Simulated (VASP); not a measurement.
Mg2O3, 10 atoms in the cell. It takes space group Pn-3m (No. 224, cubic). Conventional cell: a = 4.874 Å, b = 4.874 Å, c = 4.874 Å, α = 90.00°, β = 90.00°, γ = 90.00°. Mg (site symmetry -3m) has 6 O at 2.11 Å within 2.8 Å. O (site symmetry -42m) has 4 Mg at 2.11 Å and 4 O at 2.44 Å within 2.8 Å. 

| Quantity | Value |
| --- | --- |
| Program | VASP 6.6.1 |
| Task | single point |
| Functional | PBE |
| Potentials or basis | VASP PAW PBE potentials, release 64 (Mg, O) |
| Cutoff | 520 eV |
| k mesh | 23 × 23 × 23 |
| Occupations | fermi-dirac, width 0.0612256 eV |
| Spin | no spin polarisation |
| Dipole correction | no |
| Further INCAR settings | ALGO = Normal; EDIFF = 1e-06; NBANDS = 33 |

Potentials or basis: VASP PAW PBE potentials, release 64 (Mg, O).

Launch:

```console
$ cat potpaw_PBE.64/Mg/POTCAR potpaw_PBE.64/O/POTCAR > POTCAR
$ mpirun -np 4 vasp_std > vasp.out
```

Hardware: 4 MPI ranks on Oxide Virtual Turin-like Processor, on a shared host.

**Question.** Estimate the wall time of this run.

**Answer.** It took 6 min on 4 MPI ranks on Oxide Virtual Turin-like Processor, with other jobs on the host, peak memory 0.95 GiB a rank. Counts: scf iterations 12, k points 364.
